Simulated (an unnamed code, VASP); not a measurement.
## One calculation of Hf2Pd2Se2Br2O3, two programs

```
Hf Pd Se Br O
1.0
     5.76070    0.00000    0.00000
    -0.52247    5.84720    0.00000
    -1.48845   -0.88663    6.65037
Hf Pd Se Br O
2 2 2 2 3
Direct
  0.74540 0.39602 0.34989
  0.28763 0.45322 0.59401
  0.90854 0.13294 0.84849
  0.25249 0.90323 0.35874
  0.63469 0.40355 0.93716
  0.62597 0.78174 0.53023
  0.85273 0.99089 0.15355
  0.22526 0.82084 0.86223
  0.96040 0.28925 0.59026
  0.43233 0.24524 0.40864
  0.07457 0.58308 0.36682
```

Alike in both runs: task single point; functional B3LYP; k mesh 2 × 2 × 2; occupations fermi-dirac, width 0.05 eV; no spin polarisation.

|  | VASP | unnamed code |
| --- | --- | --- |
| version | VASP 6.6.1 | unnamed code |
| potentials or method | VASP PAW PBE potentials, release 64 (Hf_pv, Pd, Se, Br, O) | unnamed-code PAW |
| plane-wave cutoff (eV) | 520 | 420 |
| valence electrons in the cell | 84 | 152 |

```csv
,VASP,unnamed code,unnamed code less VASP
gap on the k mesh at the Fermi level (eV),1.65,1.63,-0.025
least direct gap on the mesh (eV),1.66,1.63,-0.031
pressure (GPa),0.7,1.5,+0.79
"traceless stress, the component that is largest in VASP (GPa)",-0.44,-0.24,+0.197
rms of the force components (eV/Å),0.140,0.091,-0.0487
```

VASP's potentials were made for PBE, not for B3LYP. Atom by atom the forces differ by 0.081 eV/Å (rms over components). With one functional, cell and mesh, what is left measures potentials, basis and numerics. VASP's potentials hold 84 valence electrons a cell and the unnamed code's 152, so a difference there can come from the potentials and not from the codes.

The k mesh is coarse, so the values compare programs but aren't converged. Spin-orbit coupling is off throughout.

Run times:

|  | VASP | unnamed code |
| --- | --- | --- |
| wall time | not given | 44 s |
| run on | 2 cores (one MPI rank each) | 8 threads |
| processor | Intel Xeon Platinum 8259CL (Skylake/Cascade Lake) | Arm Neoverse V2 |
| launch command | `mpirun -np 2 vasp_std > vasp.out` | `dft run input.yaml --threads 8 --pin off --max-ram 20480MiB --backend cpu --events-out ev --progress --plain --runs-dir out` |

Each run was timed once on a host shared with other jobs, which can slow it. A run may also have computed things that aren't shown. The unnamed code was a development build. These times show the scale of the cost.
